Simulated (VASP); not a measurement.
Input of a VASP 6.6.1 run:

Contents of INCAR:

```
ALGO = Normal
DIPOL = 0.5 0.5 0.299
EDIFF = 1E-6
ENCUT = 520
GGA = PE
GGA_COMPAT = False
IDIPOL = 3
ISIF = 2
ISMEAR = -1
LASPH = True
LCHARG = False
LDIPOL = True
LMAXMIX = 4
LNONCOLLINEAR = True
LORBIT = 11
LORBMOM = True
LREAL = False
LSORBIT = True
LWAVE = False
MAGMOM = 0 0 0 0 0 0 0 0 0
NBANDS = 39
NELM = 150
PREC = Accurate
SIGMA = 0.02
```

KPOINTS

```
k-points
0
Gamma
  9 9 1
```

The input POSCAR:

```
MoS2
1.0
    3.2137650255      0.0000000000      0.0000000000
   -1.6068825128      2.7832021538      0.0000000000
    0.0000000000      0.0000000000     30.1028110312
Mo S
1 2
Direct
    0.0000000000      0.0000000000      0.2989754010
    0.3333333333      0.6666666667      0.3506585533
    0.6666666667      0.3333333333      0.2472922487
```

Potentials or basis: VASP PAW PBE potentials, release 64 (Mo_sv, S).

Command:

```console
$ cat potpaw_PBE.64/Mo_sv/POTCAR potpaw_PBE.64/S/POTCAR > POTCAR
$ mpirun -np 1 vasp_ncl > vasp.out
```

Problem. Estimate the largest force.

Solution. 0.262 eV/Å.

Problem. What does it give for the net moment?

Solution. 0.00 μB per cell.

Moments on the atoms (μB; x, y, z):
```
Mo  0.00 0.00 0.00
S   0.00 0.00 0.00
S   0.00 0.00 0.00
```

The PBE single point with spin-orbit coupling behind this (3 atoms in its input) took 12 min (wall time) on one MPI rank of virtual AMD Turin. The host was shared with other jobs.
